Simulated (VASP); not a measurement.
# SiC (Imm2) in VASP: single point with PBE

Aim: the single point of SiC with PBE.

Everything below comes from runs of VASP 6.6.1. Logs are shortened: lines on timing, memory, paths and dates and some standing lists are left out, and cuts for length are marked.

## Step 1: The cell of the first run

The structure is orthorhombic, space group Imm2 (No. 44). The conventional cell has a = 3.039 Å, b = 3.155 Å, c = 4.380 Å, α = 90.00°, β = 90.00°, γ = 90.00°. Within 2.5 Å of Si (site symmetry mm2) lie 4 C at 1.87 to 1.92 Å. Within 2.5 Å of C (site symmetry mm2) lie 4 Si at 1.87 to 1.92 Å.

## Step 2: Single point, PBE

The input, INCAR:

```
ALGO     = Normal         # electronic algorithm
EDIFF    = 1E-6           # SCF threshold, eV
ENCUT    = 600            # plane-wave cutoff, eV
GGA      = PE             # functional
GGA_COMPAT= F            
ISIF     = 2              # what is computed and relaxed
ISMEAR   = 0              # smearing method
LASPH    = T              # aspherical terms in the spheres
LCHARG   = F              # write CHGCAR
LREAL    = F              # projectors in reciprocal space
LWAVE    = F              # write WAVECAR
NBANDS   = 11             # bands
NELM     = 120            # most SCF steps
PREC     = Accurate       # precision mode
SIGMA    = 0.05           # smearing width, eV
```

The input, KPOINTS:

```
k-points
0
Gamma
  12 12 12
```

The input, POSCAR:

```
SiC
1.0
    0.0410599517      2.1898640927      2.1898640927
    2.2309240444      0.0000000000      2.2309240444
    2.1898640927      2.1898640927      0.0410599517
Si C
1 1
Direct
    0.0000000000      0.0000000000      0.0000000000
    0.7500000000      0.7500000000      0.7500000000
```

Potentials or basis: VASP PAW PBE potentials, release 64 (Si, C).

Command:

```sh
> cat potpaw_PBE.64/Si/POTCAR potpaw_PBE.64/C/POTCAR > POTCAR
> mpirun -np 1 vasp_std > vasp.out
```

OUTCAR:

```text
EDIFF = 1E-6
   ENCUT = 600
   GGA = PE
   ISIF = 2
   ISMEAR = 0
   LASPH = T
   LREAL = F
   NELM = 120
   PREC = Accurate

 ion  position               nearest neighbor table
   1  0.000  0.000  0.000-   2 1.87   2 1.87   2 1.92   2 1.92
   2  0.750  0.750  0.750-   1 1.87   1 1.87   1 1.92   1 1.92

  LATTYP: Found a body centered orthorhombic cell.
 ALAT       =     3.0388679591
 B/A-ratio  =     1.0382165605
 C/A-ratio  =     1.4412367514

  Lattice vectors:

 A1 = (   0.0410599517,  -2.1898640927,   2.1898640927)
 A2 = (  -0.0410599517,  -2.1898640927,  -2.1898640927)
 A3 = (   2.1898640927,   2.1898640927,   0.0410599517)

Analysis of symmetry for initial positions (statically):
=====================================================================
 Subroutine PRICEL returns:
 Original cell was already a primitive cell.

 Routine SETGRP: Setting up the symmetry group for a
 body centered orthorhombic supercell.

 Subroutine GETGRP returns: Found  4 space group operations
 (whereof  4 operations were pure point group operations)
 out of a pool of  8 trial point group operations.

The static configuration has the point symmetry C_2v.

Analysis of symmetry for dynamics (positions and initial velocities):
=====================================================================
 Subroutine PRICEL returns:
 Original cell was already a primitive cell.

 Routine SETGRP: Setting up the symmetry group for a
 body centered orthorhombic supercell.

 Subroutine GETGRP returns: Found  4 space group operations
 (whereof  4 operations were pure point group operations)
 out of a pool of  8 trial point group operations.

The dynamic configuration has the point symmetry C_2v.

 Subroutine INISYM returns: Found  4 space group operations
 (whereof  4 operations are pure point group operations),
 and found     1 'primitive' translations

----------------------------------------------------------------------------------------

                                     Primitive cell

  volume of cell :      20.9956

  direct lattice vectors                    reciprocal lattice vectors
     0.041059952  2.189864093  2.189864093    -0.232687563  0.228324672  0.232687563
     2.230924044  0.000000000  2.230924044     0.224122377 -0.228324672  0.224122377
     2.189864093  2.189864093  0.041059952     0.232687563  0.228324672 -0.232687563

  length of vectors
     3.097207679  3.155003040  3.097207679     0.400523607  0.390632609  0.400523607

[... 88 lines left out ...]
   POTIM  = 0.5000    time-step for ionic-motion
   TEBEG  =    0.0;   TEEND  =   0.0 temperature during run
   PSTRESS=    0.0 pullay stress
   NELECT =       8.0000    total number of electrons
   NUPDOWN=      -1.0000    fix difference up-down
   EMIN   =  10.00;   EMAX   =-10.00  energy-range for DOS
   EFERMI =   0.00;   METHOD = LEGACY
   ISMEAR =     0;   SIGMA  =   0.05  broadening in eV -4-tet -1-fermi 0-gaus
   EFERMI_NEDOS =   21; number of points for ismear=-14 and -15
   IALGO  =     38    algorithm
   IMIX   =      4    mixing-type and parameters
     AMIX     =   0.40;   BMIX     =  1.00
     AMIX_MAG =   1.60;   BMIX_MAG =  1.00
  volume/ion in A,a.u.               =      10.50        70.84
  Fermi-wavevector in a.u.,A,eV,Ry     =   1.186848  2.242818 19.165289  1.408609
  Thomas-Fermi vector in A             =   2.323012
   LORBIT       =      0    0 simple, 1 ext, 2 COOP (PROOUT), +10 PAW based schemes
   GGA     = PE    functional components
   LHFCALC =     F    Hartree Fock is set to
   AEXX    =    0.0000 exact exchange contribution
   IVDW    =     0    specifies the selected vdW correction
   LEPSILON=     F    determine dielectric tensor
   LRPA    =     F    only Hartree local field effects (RPA)
 non-spin polarized calculation
 Gauss-broadening in eV      SIGMA  =   0.05
  energy-cutoff  :      600.00
  volume of cell :       21.00
 maximum number of plane-waves:       713
 NGX is ok and might be reduce to    28

 number of electron       8.0000000 magnetization

 Free energy of the ion-electron system (eV)
  ---------------------------------------------------
  ext. energy  EPLUGINS =         0.00000000
  ---------------------------------------------------
  free energy    TOTEN  =       -15.03795541 eV

  energy without entropy =      -15.03795541  energy(sigma->0) =      -15.03795541

 E-fermi :   8.2779     XC(G=0): -11.2924

 val. band max:        8.0517233085   @ k =   0.0000   0.0000   0.0000
 cond. band min:       9.2613742475   @ k =   0.5000   0.0000   0.5000
 fundamental gap:      1.2096509389
 Fermi energy:         8.2779042348

 k-point     1 :       0.0000    0.0000    0.0000
  band No.  band energies     occupation
      1      -7.3489      2.00000
      2       7.8426      2.00000
      3       7.9301      2.00000
      4       8.0517      2.00000
      5      13.7534      0.00000
      6      14.7341      0.00000
      7      15.4161      0.00000
      8      15.5854      0.00000
      9      22.3630      0.00000
     10      22.3908      0.00000
     11      24.1931      0.00000
[... 309 lines left out ...]
 k-point    24 :       0.3333    0.1667   -0.0000
  band No.  band energies     occupation
      1      -5.3972      2.00000
      2       3.2374      2.00000
      3       6.1426      2.00000
      4       6.1972      2.00000
      5      12.7151      0.00000
      6      15.2884      0.00000
      7      16.4462      0.00000
      8      17.4626      0.00000
      9      20.5882      0.00000
     10      23.9554      0.00000
     11      25.4610      0.00000

 [... further k-points ...]

------------------------ aborting loop because EDIFF is reached ----------------------------------------

  FORCE on cell =-STRESS in cart. coord.  units (eV):
  Direction    XX          YY          ZZ          XY          YZ          ZX
  --------------------------------------------------------------------------------------
  -------------------------------------------------------------------------------------
  Total        0.0408113      0.0009472      0.0408113      0.0000000      0.0000000     -1.2991192
  in kB        3.1143102      0.0722775      3.1143102      0.0000000      0.0000000    -99.1358645
  external PRESSURE =       2.1002993 kB  Pullay stress =       0.0000000 kB

 VOLUME and BASIS-vectors are now :
 -----------------------------------------------------------------------------
  energy-cutoff  :      600.00
  volume of cell :       21.00
      direct lattice vectors                 reciprocal lattice vectors
     0.041059952  2.189864093  2.189864093    -0.232687563  0.228324672  0.232687563
     2.230924044  0.000000000  2.230924044     0.224122377 -0.228324672  0.224122377
     2.189864093  2.189864093  0.041059952     0.232687563  0.228324672 -0.232687563

 POSITION                                       TOTAL-FORCE (eV/Angst)
 -----------------------------------------------------------------------------------
      0.00000      0.00000      0.00000        -0.000000     -0.284676     -0.000000
      3.34639      3.28480      3.34639         0.000000      0.284676      0.000000
 -----------------------------------------------------------------------------------
    total drift:                                0.000000      0.000233      0.000000

  FREE ENERGIE OF THE ION-ELECTRON SYSTEM (eV)
  ---------------------------------------------------
  free  energy   TOTEN  =       -15.0379554093 eV

  energy  without entropy=      -15.0379554093  energy(sigma->0) =      -15.03795541
```

stdout:

```text
POSCAR found type information on POSCAR SiC
 POSCAR found :  2 types and       2 ions
 scaLAPACK will be used
 LDA part: xc-table for (Slater+PW92), standard interpolation
 POSCAR, INCAR and KPOINTS ok, starting setup
 FFT: planning ... GRIDC
 FFT: planning ... GRID_SOFT
 FFT: planning ... GRID
 WAVECAR not read
 entering main loop
```

Wall time 1.9 min (1 thread of Intel Xeon 8259CL, shared host); peak memory 0.21 GiB.

What came out:

* Free energy: -15.0380 eV
* Pressure: 0.2 GPa
* Largest force: 0.285 eV/Å
* Band gap on the k mesh: 1.21 eV (least direct gap 4.18 eV)

Forces in eV/Å, atoms in the order of the input:
```
Si   0.000 -0.285  0.000
C    0.000  0.285  0.000
```
